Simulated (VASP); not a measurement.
The system is TiO2.

```xyz
12
Lattice="4.8127 0.0000 0.0000 0.0000 4.8719 0.0000 -0.8629 0.0000 4.9666" Properties=species:S:1:pos:R:3 pbc="T T T"
Ti    1.1513    0.2573    1.0586
Ti    3.2300    2.6932    1.4247
Ti    2.7985    4.6146    3.9080
Ti    0.7198    2.1787    3.5419
O    -0.4276    0.8622    4.2293
O     3.9459    3.2981    3.2206
O     4.3774    4.0097    0.7373
O     0.0039    1.5738    1.7460
O     1.7406    3.6911    2.3183
O     2.6406    1.2552    0.1650
O     2.2092    1.1808    2.6483
O     1.3092    3.6167    4.8016
```

Base run:

* Program: VASP 6.6.1
* Functional: LDA
* Potentials or basis: VASP PAW LDA potentials, release 64 (Ti_sv, O)
* Cutoff: 600 eV
* k mesh: 6 × 6 × 6
* Occupations: fermi-dirac, width 0.05 eV
* Spin: no spin polarisation
* Hubbard terms: Ti d U = 2.0 eV

Its results: band gap on the k mesh 2.41 eV (least direct gap 2.48 eV); pressure -5.2 GPa; largest force 0.161 eV/Å.

Problem. The run is repeated on the same cell with these changes: hubbard terms from Ti d U = 2.0 eV to Ti d U = 5.0 eV. What comes out?

Solution. Band gap on the k mesh 2.77 eV (least direct gap 2.85 eV); pressure 1.7 GPa; largest force 0.575 eV/Å.

Caveats: the cell stands under tension (at least some runs).

A k mesh can miss the band edges.

Of two timed runs behind this (LDA+U single point; inputs of 12 atoms), the shorter needed 2 min of wall time and the longer 3.9 min, on 4 MPI ranks of AMD EPYC 7R43 (Zen 3) or Intel Xeon 6975P-C (Granite Rapids). Launch command: `mpirun -np 4 vasp_std > vasp.out`. The hosts were shared with other jobs, which can slow a run.
